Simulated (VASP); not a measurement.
# SiC8 in VASP: single point with PBE+D3(BJ)

Aim: the single point of SiC8 with PBE+D3(BJ).

All numbers are computed with VASP 6.6.1; they aren't measurements. Logs are shortened: lines on timing, memory, paths and dates and some standing lists are left out, and cuts for length are marked.

## 1. The cell of the first run

The cell holds a slab with vacuum, 9 atoms: a = 4.931 Å, b = 4.931 Å, c = 17.300 Å, α = 90.00°, β = 90.00°, γ = 120.00°.

## 2. Single point, PBE+D3(BJ), collinear spin

File INCAR:

```
SYSTEM = SiC8
  ALGO = Normal
  DIPOL = 0.5 0.5 0.252
  EDIFF = 1E-6
  ENCUT = 520
  GGA = PE
  IDIPOL = 3
  ISIF = 2
  ISMEAR = 0
  ISPIN = 2
  IVDW = 12
  LASPH = .TRUE.
  LCHARG = .FALSE.
  LDIPOL = .TRUE.
  LORBIT = 11
  LREAL = .FALSE.
  LWAVE = .FALSE.
  MAGMOM = 0 0 0 0 0 0 0 0 2
  NBANDS = 32
  NELM = 150
  PREC = Accurate
  SIGMA = 0.1
```

File KPOINTS:

```
k-points
0
G
  6 6 1
  0 0 0
```

File POSCAR:

```
SiC8
1.0
    4.9313354216      0.0000000001      0.0000000000
   -2.4656677109      4.2706617497      0.0000000000
    0.0000000000      0.0000000000     17.3000330561
C Si
8 1
Direct
    0.3333333333      0.1666666667      0.2312153418
    0.3333333333      0.6666666667      0.2312153418
    0.8333333333      0.1666666667      0.2312153418
    0.8333333333      0.6666666667      0.2312153418
    0.1666666667      0.3333333333      0.2312134310
    0.1666666667      0.8333333333      0.2312134310
    0.6666666667      0.3333333333      0.2312134310
    0.6666666667      0.8333333333      0.2312134310
    0.5000000000      0.5000000000      0.4219664224
```

Potentials or basis: VASP PAW PBE potentials, release 64 (C, Si).

Run with:

```console
$ cat potpaw_PBE.64/C/POTCAR potpaw_PBE.64/Si/POTCAR > POTCAR
$ mpirun -np 1 vasp_std > vasp.out
```

OUTCAR:

```text
SYSTEM = SiC8
   EDIFF = 1E-6
   ENCUT = 520
   GGA = PE
   ISIF = 2
   ISMEAR = 0
   ISPIN = 2
   IVDW = 12
   LASPH = .TRUE.
   LORBIT = 11
   LREAL = .FALSE.
   NELM = 150
   PREC = Accurate
 IVDW          = 12

 ion  position               nearest neighbor table
   1  0.333  0.167  0.231-   5 1.42   7 1.42   6 1.42
   2  0.333  0.667  0.231-   6 1.42   8 1.42   5 1.42
   3  0.833  0.167  0.231-   7 1.42   5 1.42   8 1.42
   4  0.833  0.667  0.231-   8 1.42   6 1.42   7 1.42
   5  0.167  0.333  0.231-   1 1.42   3 1.42   2 1.42
   6  0.167  0.833  0.231-   2 1.42   4 1.42   1 1.42
   7  0.667  0.333  0.231-   3 1.42   1 1.42   4 1.42
   8  0.667  0.833  0.231-   4 1.42   2 1.42   3 1.42
   9  0.500  0.500  0.422-

  LATTYP: Found a hexagonal cell.
 ALAT       =     4.9313354216
 C/A-ratio  =     3.5081842092

  Lattice vectors:

 A1 = (   4.9313354216,   0.0000000001,   0.0000000000)
 A2 = (  -2.4656677109,   4.2706617497,   0.0000000000)
 A3 = (   0.0000000000,   0.0000000000,  17.3000330561)

Analysis of symmetry for initial positions (statically):
=====================================================================
 Subroutine PRICEL returns:
 Original cell was already a primitive cell.

 Routine SETGRP: Setting up the symmetry group for a
 hexagonal supercell.

 Subroutine GETGRP returns: Found 12 space group operations
 (whereof  4 operations were pure point group operations)
 out of a pool of 24 trial point group operations.

The static configuration has the point symmetry C_2v.
 The point group associated with its full space group is C_6v.

Analysis of symmetry for dynamics (positions and initial velocities):
=====================================================================
 Subroutine PRICEL returns:
 Original cell was already a primitive cell.

 Routine SETGRP: Setting up the symmetry group for a
 hexagonal supercell.

 Subroutine GETGRP returns: Found 12 space group operations
 (whereof  4 operations were pure point group operations)
 out of a pool of 24 trial point group operations.

The dynamic configuration has the point symmetry C_2v.
 The point group associated with its full space group is C_6v.

Analysis of structural, dynamic, and magnetic symmetry:
=====================================================================
 Subroutine PRICEL returns:
 Original cell was already a primitive cell.

 Routine SETGRP: Setting up the symmetry group for a
 hexagonal supercell.

 Subroutine GETGRP returns: Found 12 space group operations
 (whereof  4 operations were pure point group operations)
 out of a pool of 24 trial point group operations.

The overall configuration has the point symmetry C_2v.
 The point group associated with its full space group is C_6v.

 Subroutine INISYM returns: Found 12 space group operations
 (whereof  4 operations are pure point group operations),
 and found     1 'primitive' translations

----------------------------------------------------------------------------------------

                                     Primitive cell

  volume of cell :     364.3398

  direct lattice vectors                    reciprocal lattice vectors
     4.931335422  0.000000000  0.000000000     0.202784827  0.117077874  0.000000000
    -2.465667711  4.270661750  0.000000000    -0.000000000  0.234155749  0.000000000
     0.000000000  0.000000000 17.300033056     0.000000000  0.000000000  0.057803358

  length of vectors
     4.931335422  4.931335422 17.300033056     0.234155749  0.234155749  0.057803358

  position of ions in fractional coordinates (direct lattice)
     0.333333333  0.166666667  0.231215342
     0.333333333  0.666666667  0.231215342
     0.833333333  0.166666667  0.231215342
     0.833333333  0.666666667  0.231215342
     0.166666667  0.333333333  0.231213431
     0.166666667  0.833333333  0.231213431
     0.666666667  0.333333333  0.231213431
     0.666666667  0.833333333  0.231213431
     0.500000000  0.500000000  0.421966422

  ion indices of the primitive-cell ions
   primitive index   ion index
                 1           1
                 2           2
                 3           3
                 4           4
                 5           5
                 6           6
                 7           7
                 8           8
                 9           9

----------------------------------------------------------------------------------------

 KPOINTS: k-points

Automatic generation of k-mesh.
 Grid dimensions read from file:
 generate k-points for:    6    6    1

 Generating k-lattice:

  Cartesian coordinates                     Fractional coordinates (reciprocal lattice)
     0.033797471  0.019512979  0.000000000     0.166666667 -0.000000000  0.000000000
    -0.000000000  0.039025958  0.000000000     0.000000000  0.166666667  0.000000000
     0.000000000  0.000000000  0.057803358     0.000000000  0.000000000  1.000000000

  Length of vectors
     0.039025958  0.039025958  0.057803358

  Shift w.r.t. Gamma in fractional coordinates (k-lattice)
     0.000000000  0.000000000  0.000000000

 Subroutine IBZKPT returns following result:
 ===========================================

 Found      7 irreducible k-points:

 Following reciprocal coordinates:
            Coordinates               Weight
  0.000000  0.000000  0.000000      1.000000
  0.166667  0.000000  0.000000      6.000000
  0.333333  0.000000  0.000000      6.000000
  0.500000 -0.000000  0.000000      3.000000
  0.166667  0.166667  0.000000      6.000000
  0.333333  0.166667  0.000000     12.000000
  0.333333  0.333333  0.000000      2.000000
   k-points           NKPTS =      7   k-points in BZ     NKDIM =      7   number of bands    NBANDS=     32
   number of dos      NEDOS =    301   number of ions     NIONS =      9
   total plane-waves  NPLWV = 224000
   dimension x,y,z NGX =    40 NGY =   40 NGZ =  140
   dimension x,y,z NGXF=    80 NGYF=   80 NGZF=  280
   ions per type =               8   1
   NGX,Y,Z   is equivalent  to a cutoff of  13.48, 13.48, 13.45 a.u.
   NGXF,Y,Z  is equivalent  to a cutoff of  26.97, 26.97, 26.91 a.u.
 SYSTEM =  SiC8
   PREC   = accura    normal or accurate (medium, high low for compatibility)
   ISTART =      0    job   : 0-new  1-cont  2-samecut
   ICHARG =      2    charge: 1-file 2-atom 10-const
   ISPIN  =      2    spin polarized calculation?
   LNONCOLLINEAR =      F non collinear calculations
   LSORBIT =      F    spin-orbit coupling
   LASPH  =      T    aspherical Exc in radial PAW
   ENCUT  =  520.0 eV  38.22 Ry    6.18 a.u.   9.17  9.17 32.17*2*pi/ulx,y,z
   NELM   =    150;   NELMIN=  2; NELMDL= -5     # of ELM steps
   EDIFF  = 0.1E-05   stopping-criterion for ELM
   LREAL  =      F    real-space projection
   EDIFFG = 0.1E-04   stopping-criterion for IOM
   NSW    =      0    number of steps for IOM
   IBRION =     -1    ionic relax: 0-MD 1-quasi-New 2-CG
   NFREE  =      0    steps in history (QN), initial steepest desc. (CG)
   ISIF   =      2    stress and relaxation
   ISYM   =      2    0-nonsym 1-usesym 2-fastsym
   POTIM  = 0.5000    time-step for ionic-motion
   TEBEG  =    0.0;   TEEND  =   0.0 temperature during run
   PSTRESS=    0.0 pullay stress
   NELECT =      36.0000    total number of electrons
   NUPDOWN=      -1.0000    fix difference up-down
   EMIN   =  10.00;   EMAX   =-10.00  energy-range for DOS
   EFERMI =   0.00;   METHOD = LEGACY
   ISMEAR =     0;   SIGMA  =   0.10  broadening in eV -4-tet -1-fermi 0-gaus
   EFERMI_NEDOS =   21; number of points for ismear=-14 and -15
   IALGO  =     38    algorithm
   IMIX   =      4    mixing-type and parameters
     AMIX     =   0.40;   BMIX     =  1.00
     AMIX_MAG =   1.60;   BMIX_MAG =  1.00
  volume/ion in A,a.u.               =      40.48       273.19
  Fermi-wavevector in a.u.,A,eV,Ry     =   0.756845  1.430229  7.793606  0.572814
  Thomas-Fermi vector in A             =   1.855057
   LORBIT       =     11    0 simple, 1 ext, 2 COOP (PROOUT), +10 PAW based schemes
   GGA     = PE    functional components
   LHFCALC =     F    Hartree Fock is set to
   AEXX    =    0.0000 exact exchange contribution
   IVDW    =    12    specifies the selected vdW correction
   LEPSILON=     F    determine dielectric tensor
   LRPA    =     F    only Hartree local field effects (RPA)
 spin polarized calculation
 Gauss-broadening in eV      SIGMA  =   0.10
  energy-cutoff  :      520.00
  volume of cell :      364.34
 maximum number of plane-waves:      9846
 NGX is ok and might be reduce to    40

 dipolmoment           0.000000      0.000000     -0.010186 electrons x Angstroem

 number of electron      35.9999998 magnetization       1.9469699

 dipolmoment           0.000000      0.000000      0.041719 electrons x Angstroem

 Free energy of the ion-electron system (eV)
  ---------------------------------------------------
  ext. energy  EPLUGINS =         0.00000000
  ---------------------------------------------------
  free energy    TOTEN  =       -74.91378969 eV

  energy without entropy =      -74.88280929  energy(sigma->0) =      -74.89829949

 E-fermi :  -1.9848     XC(G=0):  -3.5095

 val. band max:       -1.9963017504   @ k =   0.5000  -0.0000   0.0000
 cond. band min:      -1.9801346089   @ k =   0.3333   0.3333   0.0000
 fundamental gap:      0.0161671415
 Fermi energy:        -1.9848446738

 spin component 1

 k-point     1 :       0.0000    0.0000    0.0000
  band No.  band energies     occupation
      1     -21.5245      1.00000
      2     -16.2863      1.00000
      3     -16.2863      1.00000
      4     -16.2694      1.00000
      5     -15.2460      1.00000
      6     -15.2371      1.00000
[... 220 lines left out ...]
     29       4.3749      0.00000
     30       4.6833      0.00000
 Fermi energy:        -1.9848446738

 spin component 2

 k-point     1 :       0.0000    0.0000    0.0000
  band No.  band energies     occupation
      1     -21.5232      1.00000
      2     -16.2864      1.00000
      3     -16.2864      1.00000
      4     -16.2650      1.00000
      5     -15.2426      1.00000
      6     -15.2362      1.00000
[... 220 lines left out ...]
     29       4.6831      0.00000
     30       5.3397      0.00000
 [bands above 30 left out]

------------------------ aborting loop because EDIFF is reached ----------------------------------------

 vacuum level on the upper side and lower side of the slab       (xc-potential included)        -0.103        -0.378

 Edisp (eV)   -0.97396

 E8    (eV) :    -0.3146

  FORCE on cell =-STRESS in cart. coord.  units (eV):
  Direction    XX          YY          ZZ          XY          YZ          ZX
  --------------------------------------------------------------------------------------
  -------------------------------------------------------------------------------------
  Total      -0.48278    -0.48278    -0.19052     0.00000     0.00000     0.00000
  in kB      -2.12303    -2.12303    -0.83781     0.00000     0.00000     0.00000
  external pressure =       -1.69 kB  Pullay stress =        0.00 kB

 VOLUME and BASIS-vectors are now :
 -----------------------------------------------------------------------------
  energy-cutoff  :      520.00
  volume of cell :      364.34
      direct lattice vectors                 reciprocal lattice vectors
     4.931335422  0.000000000  0.000000000     0.202784827  0.117077874  0.000000000
    -2.465667711  4.270661750  0.000000000    -0.000000000  0.234155749  0.000000000
     0.000000000  0.000000000 17.300033056     0.000000000  0.000000000  0.057803358

 POSITION                                       TOTAL-FORCE (eV/Angst)
 -----------------------------------------------------------------------------------
      1.23283      0.71178      4.00003         0.000000     -0.048651      0.019654
     -0.00000      2.84711      4.00003        -0.042133      0.024325      0.019654
      3.69850      0.71178      4.00003        -0.000000      0.000000     -0.038360
      2.46567      2.84711      4.00003         0.042133      0.024325      0.019654
      0.00000      1.42355      4.00000        -0.042133     -0.024325      0.019654
     -1.23283      3.55888      4.00000        -0.000000     -0.000000     -0.038360
      2.46567      1.42355      4.00000         0.042133     -0.024325      0.019654
      1.23283      3.55888      4.00000        -0.000000      0.048651      0.019654
      1.23283      2.13533      7.30003        -0.000000      0.000000     -0.041204
 -----------------------------------------------------------------------------------
    total drift:                               -0.000000     -0.000000      0.000187

  FREE ENERGIE OF THE ION-ELECTRON SYSTEM (eV)
  ---------------------------------------------------
  free  energy   TOTEN  =       -75.8877525155 eV

  energy  without entropy=      -75.8567721158  energy(sigma->0) =      -75.87226232

 vacuum level on the upper side and lower side of the slab         2.287         2.044

 total charge

# of ion       s       p       d       tot
------------------------------------------
    1        0.863   1.785   0.000   2.649
    2        0.863   1.785   0.000   2.649
    3        0.862   1.788   0.000   2.650
    4        0.863   1.785   0.000   2.649
    5        0.863   1.785   0.000   2.649
    6        0.862   1.788   0.000   2.650
    7        0.863   1.785   0.000   2.649
    8        0.863   1.785   0.000   2.649
    9        0.952   0.551   0.000   1.503
--------------------------------------------------
tot          7.857  14.838   0.000  22.695

 magnetization (x)

# of ion       s       p       d       tot
------------------------------------------
    1        0.000  -0.001   0.000  -0.000
    2        0.000  -0.001   0.000  -0.000
    3        0.000   0.002   0.000   0.003
    4        0.000  -0.001   0.000  -0.000
    5        0.000  -0.001   0.000  -0.000
    6        0.000   0.002   0.000   0.003
    7        0.000  -0.001   0.000  -0.000
    8        0.000  -0.001   0.000  -0.000
    9        0.007   0.543   0.000   0.550
--------------------------------------------------
tot          0.010   0.544   0.000   0.554
```

It took 5.7 min on 1 thread of Intel Xeon Platinum 8259CL at 2.50GHz (Skylake/Cascade Lake), shared host; peak memory 0.72 GiB.

What came out:

```
Free energy                                           : -75.8878 eV
Largest force                                         : 0.052 eV/Å
Net moment                                            : 1.95 μB per cell
Site moments                                          : C -0.00, +0.00 (each value once); Si +0.55 μB
Valence electrons inside the program's atomic spheres : C 2.65; Si 1.50
Dispersion energy per atom                            : -0.108 eV
```

Forces in eV/Å, atoms in the order of the input:
```
C    0.000 -0.049  0.020
C   -0.042  0.024  0.020
C    0.000  0.000 -0.038
C    0.042  0.024  0.020
C   -0.042 -0.024  0.020
C    0.000  0.000 -0.038
C    0.042 -0.024  0.020
C    0.000  0.049  0.020
Si   0.000  0.000 -0.041
```

Caveat: a moment this small can come from the mesh or the smearing.
